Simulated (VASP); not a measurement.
# Au (Fm-3m) in VASP: settings compared, part 2 of 2

VASP 6.6.1.

**3. Single point, r2SCAN0**

This run uses another cell than the first one, of 17.53 Å³/atom.

File POSCAR:

```
Au
1.0
    0.0000000000      2.0617793868      2.0617793868
    2.0617793868      0.0000000000      2.0617793868
    2.0617793868      2.0617793868      0.0000000000
Au
1
Direct
    0.0000000000      0.0000000000      0.0000000000
```

File INCAR.step1:

```
SYSTEM = Au
PREC = Accurate ; ENCUT = 520
EDIFF = 1E-5 ; ISMEAR = -1
SIGMA = 0.05 ; LREAL = .False.
LASPH = .True. ; NELM = 60
ALGO = Normal ; ISIF = 2
LWAVE = .True. ; LCHARG = .False.
GGA = PE ; NBANDS = 12
```

File INCAR.step2:

```
SYSTEM = Au
PREC = Accurate ; ENCUT = 520
EDIFF = 1E-6 ; ISMEAR = -1
SIGMA = 0.05 ; LREAL = .False.
LASPH = .True. ; NELM = 60
ALGO = Normal ; ISIF = 2
LWAVE = .False. ; LCHARG = .False.
METAGGA = R2SCAN ; LHFCALC = .True.
AEXX = 0.25 ; LMIXTAU = .True.
PRECFOCK = Normal ; ISTART = 1
NBANDS = 12
```

File KPOINTS:

```
Automatic mesh
0
Gamma
  6 6 6
  0 0 0
```

Potentials or basis: VASP PAW PBE potentials, release 64 (Au).

On the command line:

```console
cat potpaw_PBE.64/Au/POTCAR > POTCAR
cp INCAR.step1 INCAR
mpirun -np 1 vasp_std > vasp.out
cp INCAR.step2 INCAR
mpirun -np 1 vasp_std > vasp.out
```

OUTCAR:

```text
SYSTEM = Au
   PREC = Accurate
   ENCUT = 520
   EDIFF = 1E-6
   ISMEAR = -1
   LREAL = .False.
   LASPH = .True.
   NELM = 60
   ISIF = 2
   METAGGA = R2SCAN
   LHFCALC = .True.
   AEXX = 0.25
   PRECFOCK = Normal
   ISTART = 1

 ion  position               nearest neighbor table
   1  0.000  0.000  0.000-

  LATTYP: Found a face centered cubic cell.
 ALAT       =     4.1235587736

  Lattice vectors:

 A1 = (   0.0000000000,   2.0617793868,   2.0617793868)
 A2 = (   2.0617793868,   0.0000000000,   2.0617793868)
 A3 = (   2.0617793868,   2.0617793868,   0.0000000000)

Analysis of symmetry for initial positions (statically):
=====================================================================
 Subroutine PRICEL returns:
 Original cell was already a primitive cell.

 Routine SETGRP: Setting up the symmetry group for a
 face centered cubic supercell.

 Subroutine GETGRP returns: Found 48 space group operations
 (whereof 48 operations were pure point group operations)
 out of a pool of 48 trial point group operations.

The static configuration has the point symmetry O_h .

Analysis of symmetry for dynamics (positions and initial velocities):
=====================================================================
 Subroutine PRICEL returns:
 Original cell was already a primitive cell.

 Routine SETGRP: Setting up the symmetry group for a
 face centered cubic supercell.

 Subroutine GETGRP returns: Found 48 space group operations
 (whereof 48 operations were pure point group operations)
 out of a pool of 48 trial point group operations.

The dynamic configuration has the point symmetry O_h .

 Subroutine INISYM returns: Found 48 space group operations
 (whereof 48 operations are pure point group operations),
 and found     1 'primitive' translations

----------------------------------------------------------------------------------------
[... 115 lines left out ...]
   HFSCREEN=    0.0000 screening length (either q_TF or 0.3 A-1)
   HFSCREENC=   0.0000 screening length for correlation (either q_TF or 0.3 A-1)
   ENCUTFOCK=  -1.0 apply spherical cutoff to Coloumb kernel
   IVDW    =     0    specifies the selected vdW correction
   LEPSILON=     F    determine dielectric tensor
   LRPA    =     F    only Hartree local field effects (RPA)
 non-spin polarized calculation
  energy-cutoff  :      520.00
  volume of cell :       17.53
 maximum number of plane-waves:       489
 NGX is ok and might be reduce to    24

 number of electron      11.0000001 magnetization

 Free energy of the ion-electron system (eV)
  ---------------------------------------------------
  ext. energy  EPLUGINS =         0.00000000
  ---------------------------------------------------
  free energy    TOTEN  =       -39.44711148 eV

  energy without entropy =      -39.43975900  energy(sigma->0) =      -39.44343524

 E-fermi :   8.3150     XC(G=0): -10.3702

 val. band max:        8.2894354831   @ k =   0.5000   0.3333   0.1667
 cond. band min:       9.6769019920   @ k =   0.5000   0.1667   0.0000
 fundamental gap:      1.3874665089
 Fermi energy:         8.3149796705

 k-point     1 :       0.0000    0.0000    0.0000
  band No.  band energies     occupation
      1      -2.4380      2.00000
      2       2.4255      2.00000
      3       2.4255      2.00000
      4       2.4255      2.00000
      5       3.9405      2.00000
      6       3.9405      2.00000
      7      25.1775      0.00000
      8      29.2550      0.00000
      9      29.2550      0.00000
     10      29.2550      0.00000
     11      34.1757      0.00000
     12      38.8734      0.00000
[... 211 lines left out ...]
 k-point    16 :      -0.3333    0.5000    0.1667
  band No.  band energies     occupation
      1       0.8006      2.00000
      2       1.0856      2.00000
      3       3.3410      2.00000
      4       4.3072      2.00000
      5       5.6902      2.00000
      6      13.8237      0.00000
      7      14.9418      0.00000
      8      18.2544      0.00000
      9      19.5619      0.00000
     10      31.7106      0.00000
     11      32.2895      0.00000
     12      35.9122      0.00000

------------------------ aborting loop because EDIFF is reached ----------------------------------------

  FORCE on cell =-STRESS in cart. coord.  units (eV):
  Direction    XX          YY          ZZ          XY          YZ          ZX
  --------------------------------------------------------------------------------------
  -------------------------------------------------------------------------------------
  Total        0.0223542      0.0223542      0.0223542      0.0000000      0.0000000      0.0000000
  in kB        2.0432129      2.0432129      2.0432129      0.0000000      0.0000000      0.0000000
  external PRESSURE =       2.0432129 kB  Pullay stress =       0.0000000 kB

 VOLUME and BASIS-vectors are now :
 -----------------------------------------------------------------------------
  energy-cutoff  :      520.00
  volume of cell :       17.53
      direct lattice vectors                 reciprocal lattice vectors
     0.000000000  2.061779387  2.061779387    -0.242508972  0.242508972  0.242508972
     2.061779387  0.000000000  2.061779387     0.242508972 -0.242508972  0.242508972
     2.061779387  2.061779387  0.000000000     0.242508972  0.242508972 -0.242508972

 POSITION                                       TOTAL-FORCE (eV/Angst)
 -----------------------------------------------------------------------------------
      0.00000      0.00000      0.00000         0.000000      0.000000      0.000000
 -----------------------------------------------------------------------------------
    total drift:                               -0.000000     -0.000000     -0.000000

  FREE ENERGIE OF THE ION-ELECTRON SYSTEM (eV)
  ---------------------------------------------------
  free  energy   TOTEN  =       -39.4471114805 eV

  energy  without entropy=      -39.4397590018  energy(sigma->0) =      -39.44343524
```

OUTCAR.step1:

```text
SYSTEM = Au
   PREC = Accurate
   ENCUT = 520
   EDIFF = 1E-5
   ISMEAR = -1
   LREAL = .False.
[... 447 lines left out ...]
 -----------------------------------------------------------------------------------
      0.00000      0.00000      0.00000         0.000000      0.000000      0.000000
 -----------------------------------------------------------------------------------
    total drift:                               -0.000000      0.000000      0.000000

  FREE ENERGIE OF THE ION-ELECTRON SYSTEM (eV)
  ---------------------------------------------------
  free  energy   TOTEN  =        -3.1510532623 eV

  energy  without entropy=       -3.1432558541  energy(sigma->0) =       -3.14715456
```

Wall time 9.4 min (1 thread of Intel Xeon Platinum 8488C (Sapphire Rapids), shared host); peak memory 0.17 GiB.

What came out:

```
Free energy            : -39.4471 eV
Pressure               : 0.2 GPa
Band gap on the k mesh : zero (an odd number of electrons rules out a gap without spin polarisation)
```

Levels at points of the mesh, in eV from the Fermi level:
```
           k point  band 2  band 3  band 4  band 5  band 6  band 7  band 8  band 9  band 10  band 11
(0.00, 0.00, 0.00)   -5.89   -5.89   -5.89   -4.37   -4.37   16.86   20.94   20.94    20.94    25.86
(0.50, 0.00, 0.00)   -5.94   -5.94   -3.01   -3.01   -0.70    4.27   16.26   19.49    19.49    27.30
(0.50, 0.50, 0.00)   -8.01   -3.14   -2.62   -2.62    2.19    7.39   11.98   11.98    19.38    21.98
```

Caveat: the k points lie up to 0.44 Å⁻¹ apart, too coarse for converged energies and pressures of a metal; the PAW data sets were made with another functional, which shifts forces and pressure a little; spin-orbit coupling is left out, which moves the levels of the heavy elements.

**4. Single point, r2SCAN0**

File POSCAR:

```
Au
1.0
    0.0000000000      2.0749120936      2.0749120936
    2.0749120936      0.0000000000      2.0749120936
    2.0749120936      2.0749120936      0.0000000000
Au
1
Direct
    0.0000000000      0.0000000000      0.0000000000
```

File INCAR.step1:

```
SYSTEM = Au
  PREC = Accurate
  ENCUT = 520
  EDIFF = 1E-5
  ISMEAR = -1
  SIGMA = 0.05
  LREAL = .FALSE.
  LASPH = .TRUE.
  NELM = 80
  ALGO = Normal
  ISIF = 2
  LWAVE = .TRUE.
  LCHARG = .FALSE.
  GGA = PE
  NBANDS = 12
```

File INCAR.step2:

```
SYSTEM = Au
  PREC = Accurate
  ENCUT = 520
  EDIFF = 1E-6
  ISMEAR = -1
  SIGMA = 0.05
  LREAL = .FALSE.
  LASPH = .TRUE.
  NELM = 80
  ALGO = Normal
  ISIF = 2
  LWAVE = .FALSE.
  LCHARG = .FALSE.
  METAGGA = R2SCAN
  LHFCALC = .TRUE.
  AEXX = 0.25
  LMIXTAU = .TRUE.
  PRECFOCK = Normal
  ISTART = 1
  NBANDS = 12
```

File KPOINTS:

```
regular mesh
0
G
  6 6 6
  0 0 0
```

Potentials or basis: VASP PAW PBE potentials, release 64 (Au).

On the command line:

```console
cat potpaw_PBE.64/Au/POTCAR > POTCAR
cp INCAR.step1 INCAR
mpirun -np 1 vasp_std > vasp.out
cp INCAR.step2 INCAR
mpirun -np 1 vasp_std > vasp.out
```

OUTCAR:

```text
SYSTEM = Au
   PREC = Accurate
   ENCUT = 520
   EDIFF = 1E-6
   ISMEAR = -1
   LREAL = .FALSE.
   LASPH = .TRUE.
   NELM = 80
   ISIF = 2
   METAGGA = R2SCAN
   LHFCALC = .TRUE.
   AEXX = 0.25
   PRECFOCK = Normal
   ISTART = 1

 ion  position               nearest neighbor table
   1  0.000  0.000  0.000-

  LATTYP: Found a face centered cubic cell.
 ALAT       =     4.1498241872

  Lattice vectors:

 A1 = (   0.0000000000,   2.0749120936,   2.0749120936)
 A2 = (   2.0749120936,   0.0000000000,   2.0749120936)
 A3 = (   2.0749120936,   2.0749120936,   0.0000000000)

Analysis of symmetry for initial positions (statically):
=====================================================================
 Subroutine PRICEL returns:
 Original cell was already a primitive cell.

 Routine SETGRP: Setting up the symmetry group for a
 face centered cubic supercell.

 Subroutine GETGRP returns: Found 48 space group operations
 (whereof 48 operations were pure point group operations)
 out of a pool of 48 trial point group operations.

The static configuration has the point symmetry O_h .

[... 164 lines left out ...]
 k-point     1 :       0.0000    0.0000    0.0000
  band No.  band energies     occupation
      1      -2.5197      2.00000
      2       2.2266      2.00000
      3       2.2266      2.00000
      4       2.2266      2.00000
      5       3.6905      2.00000
      6       3.6905      2.00000
      7      24.8848      0.00000
      8      28.8444      0.00000
      9      28.8444      0.00000
     10      28.8444      0.00000
     11      33.6951      0.00000
     12      38.1973      0.00000
[... 211 lines left out ...]
 k-point    16 :      -0.3333    0.5000    0.1667
  band No.  band energies     occupation
      1       0.6604      2.00000
      2       0.9339      2.00000
      3       3.1257      2.00000
      4       4.0508      2.00000
      5       5.3840      2.00000
      6      13.4900      0.00000
      7      14.5198      0.00000
      8      17.8719      0.00000
      9      19.1424      0.00000
     10      31.2024      0.00000
     11      31.7246      0.00000
     12      35.4404      0.00000

------------------------ aborting loop because EDIFF is reached ----------------------------------------

  FORCE on cell =-STRESS in cart. coord.  units (eV):
  Direction    XX          YY          ZZ          XY          YZ          ZX
  --------------------------------------------------------------------------------------
  -------------------------------------------------------------------------------------
  Total       -0.2868427     -0.2868427     -0.2868427     -0.0000000      0.0000000      0.0000000
  in kB      -25.7232200    -25.7232200    -25.7232200     -0.0000000      0.0000000      0.0000000
  external PRESSURE =     -25.7232200 kB  Pullay stress =       0.0000000 kB

 VOLUME and BASIS-vectors are now :
 -----------------------------------------------------------------------------
  energy-cutoff  :      520.00
  volume of cell :       17.87
      direct lattice vectors                 reciprocal lattice vectors
     0.000000000  2.074912094  2.074912094    -0.240974064  0.240974064  0.240974064
     2.074912094  0.000000000  2.074912094     0.240974064 -0.240974064  0.240974064
     2.074912094  2.074912094  0.000000000     0.240974064  0.240974064 -0.240974064

 POSITION                                       TOTAL-FORCE (eV/Angst)
 -----------------------------------------------------------------------------------
      0.00000      0.00000      0.00000        -0.000000     -0.000000     -0.000000
 -----------------------------------------------------------------------------------
    total drift:                               -0.000000      0.000000      0.000000

  FREE ENERGIE OF THE ION-ELECTRON SYSTEM (eV)
  ---------------------------------------------------
  free  energy   TOTEN  =       -39.4447844133 eV

  energy  without entropy=      -39.4374314904  energy(sigma->0) =      -39.44110795
```

It took 9.6 min on 1 thread of Intel Xeon Platinum 8488C (Sapphire Rapids), shared host; peak memory 0.16 GiB.

Results:

* Free energy: -39.4448 eV
* Pressure: -2.6 GPa
* Band gap on the k mesh: zero (an odd number of electrons rules out a gap without spin polarisation)

Caveat: the k points lie up to 0.44 Å⁻¹ apart, too coarse for converged energies and pressures of a metal; the PAW data sets were made with another functional, which shifts forces and pressure a little; spin-orbit coupling is left out, which moves the levels of the heavy elements.

**5. Single point, HF**

This run uses another cell than the first one, of 20.77 Å³/atom.

File POSCAR:

```
Au
1.0
    0.0000000000      2.1817040408      2.1817040408
    2.1817040408      0.0000000000      2.1817040408
    2.1817040408      2.1817040408      0.0000000000
Au
1
Direct
    0.0000000000      0.0000000000      0.0000000000
```

File INCAR.step1:

```
  PREC = Accurate
  ENCUT = 520
  EDIFF = 1E-5
  ISMEAR = -1
  SIGMA = 0.05
  LREAL = False
  LASPH = True
  NELM = 100
  ALGO = Normal
  ISIF = 2
  LWAVE = True
  GGA = PE
  NBANDS = 12
```

File INCAR.step2:

```
  PREC = Accurate
  ENCUT = 520
  EDIFF = 1E-7
  ISMEAR = -1
  SIGMA = 0.05
  LREAL = False
  LASPH = True
  NELM = 100
  ALGO = Normal
  ISIF = 2
  LWAVE = False
  LCHARG = True
  GGA = PE
  LHFCALC = True
  AEXX = 1.0
  ALDAC = 0.0
  AGGAC = 0.0
  PRECFOCK = Normal
  LELF = True
  LVHAR = True
  ISTART = 1
  NBANDS = 12
```

File KPOINTS:

```
Automatic mesh
0
Gamma
  6 6 6
```

On the command line:

```console
cat potpaw_PBE.64/Au/POTCAR > POTCAR
cp INCAR.step1 INCAR
mpirun -np 1 vasp_std > vasp.out
cp INCAR.step2 INCAR
mpirun -np 1 vasp_std > vasp.out
```

Run time: 19 min. Hardware: 1 thread of Intel Xeon Platinum 8259CL at 2.50GHz (Skylake/Cascade Lake), shared host; peak memory 0.16 GiB.

The run converged. Its results:

* Free energy: -3.6217 eV
* Pressure: -0.8 GPa
* Band gap on the k mesh: zero (an odd number of electrons rules out a gap without spin polarisation)

Levels at points of the mesh, in eV from the Fermi level:
| k point | band 2 | band 3 | band 4 | band 5 | band 6 | band 7 | band 8 | band 9 | band 10 | band 11 |
| --- | --- | --- | --- | --- | --- | --- | --- | --- | --- | --- |
| (0.00, 0.00, 0.00) | -8.81 | -8.81 | -8.81 | -7.56 | -7.56 | 21.11 | 24.57 | 24.57 | 24.57 | 28.63 |
| (0.50, 0.00, 0.00) | -8.85 | -8.85 | -6.26 | -6.26 | 2.75 | 6.68 | 20.29 | 23.03 | 23.03 | 29.60 |
| (0.50, 0.50, 0.00) | -10.60 | -6.44 | -5.85 | -5.85 | 5.50 | 10.44 | 15.73 | 15.73 | 22.13 | 24.46 |

Caveat: the k points lie up to 0.42 Å⁻¹ apart, too coarse for converged energies and pressures of a metal; the PAW data sets were made with another functional, which shifts forces and pressure a little; spin-orbit coupling is left out, which moves the levels of the heavy elements.

**6. Overview**

```csv
task,level,cell,k mesh,cutoff (eV),smearing,tolerance level,purpose,passes,dipole correction,grid for exact exchange (PRECFOCK),gap on the mesh (eV),pressure (GPa)
relaxation of cell and atoms,PBE+D3(BJ),"relaxed from a = 2.934 Å, angles 60.0°, 1 atom",15 × 15 × 15,650,methfessel-paxton of order 2 0.05 eV,standard,cell,3,-,-,none,0.0
single point,r2SCAN0,"a = 2.916 Å, angles 60.0°, 1 atom",6 × 6 × 6,520,fermi-dirac 0.05 eV,-,-,-,no,Normal,none,0.2
single point,r2SCAN0,"a = 2.934 Å, angles 60.0°, 1 atom",6 × 6 × 6,520,fermi-dirac 0.05 eV,-,-,-,no,Normal,none,-2.6
single point,HF,"a = 3.085 Å, angles 60.0°, 1 atom",6 × 6 × 6,520,fermi-dirac 0.05 eV,-,-,-,no,Normal,none,-0.8
```

Alike in all rows: potentials or basis VASP PAW PBE potentials, release 64 (Au); no spin polarisation.

Caveats: some runs use coarse meshes; spin-orbit coupling is left out, which moves the levels of the heavy elements; the PAW data sets were made with another functional, which shifts forces and pressure a little (at least some runs).

Absolute energies hang on the potentials; compare differences alone.

The gap in the log of VASP goes by the Fermi energy; the results here count the filled bands.